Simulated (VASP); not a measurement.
Input of a VASP 6.6.1 run:

INCAR

```
PREC = Accurate ; ENCUT = 520
EDIFF = 1E-8 ; ISMEAR = -1
SIGMA = 0.05 ; LREAL = False
LASPH = True ; NELM = 150
ALGO = Normal ; ISIF = 2
LWAVE = False ; LCHARG = False
ISPIN = 2 ; MAGMOM = 2 2
LORBIT = 11 ; LMAXMIX = 4
GGA = PE ; LEFG = True
NBANDS = 20
```

KPOINTS

```
Automatic mesh
0
Gamma
  12 12 12
```

The input POSCAR:

```
Co
1.0
    0.0000000000      2.4878961276      2.4878961276
    2.4878961276      0.0000000000      2.4878961276
    2.4878961276      2.4878961276      0.0000000000
Co
2
Direct
    0.0000000000      0.0000000000      0.0000000000
    0.2500000000      0.2500000000      0.2500000000
```

Potentials or basis: VASP PAW PBE potentials, release 64 (Co).

The run is started by

```console
$ cat potpaw_PBE.64/Co/POTCAR > POTCAR
$ mpirun -np 1 vasp_std > vasp.out
```

Question: Predict the net moment.

Answer: 3.38 μB per cell.

Question: What does it give for the site moments?

Answer: Co +1.68 μB.

Question: What does it give for the pressure?

Answer: 6.3 GPa.

Caveat: the cell stands under pressure.

Cost: the VASP run behind this (2 atoms in its input) took 55 s of wall time on one MPI rank of Intel Xeon 6975P-C (Granite Rapids). The host was shared with other jobs.
